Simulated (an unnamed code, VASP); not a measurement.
**One calculation of Si, two programs**

```xyz
4
Lattice="-3.1678 3.1678 1.9808 3.1678 -3.1678 1.9808 3.1678 3.1678 -1.9808" Properties=species:S:1:pos:R:3 pbc="T T T"
Si    1.1316    1.1316    0.0000
Si    2.0362    2.0362    1.9808
Si    2.0362   -2.0362    1.9808
Si   -2.0362    2.0362    1.9808
```

Alike in both runs: task single point; functional PBE; k mesh 12 × 12 × 12; occupations gaussian, width 0.05 eV; no spin polarisation.

|  | VASP | unnamed code |
| --- | --- | --- |
| version | VASP 6.6.1 | unnamed code |
| potentials or method | VASP PAW PBE potentials, release 64 (Si) | scalar-relativistic, plane waves, PAW |
| plane-wave cutoff (eV) | 520 | 420 |
| valence electrons in the cell | 16 | 16 |

```csv
,VASP,unnamed code,unnamed code less VASP
gap on the k mesh at the Fermi level (eV),none,none,-
pressure (GPa),8.4,8.5,+0.08
"traceless stress, the component that is largest in VASP (GPa)",-10.56,-10.55,+0.013
rms of the force components (eV/Å),0.802,0.806,+0.0037
```

Atom by atom the forces differ by 0.004 eV/Å (rms over components). A gap of «none» marks a metal or a gap that the smearing closes.

Run times:

|  | VASP | unnamed code |
| --- | --- | --- |
| wall time | not given | 7.6 s |
| run on | 1 core | 1 thread |
| processor | Intel Xeon 8259CL | AMD EPYC 7R43 (Zen 3) |
| launch command | `mpirun -np 1 vasp_std > vasp.out` | `dft run input.yaml --threads 1 --pin off --max-ram 2048MiB --backend cpu --events-out ev --progress --plain --runs-dir out` |

Each time is that of a single run on a host shared with other jobs, which can slow it. A time includes anything else that the run computed. The unnamed code was a development build.
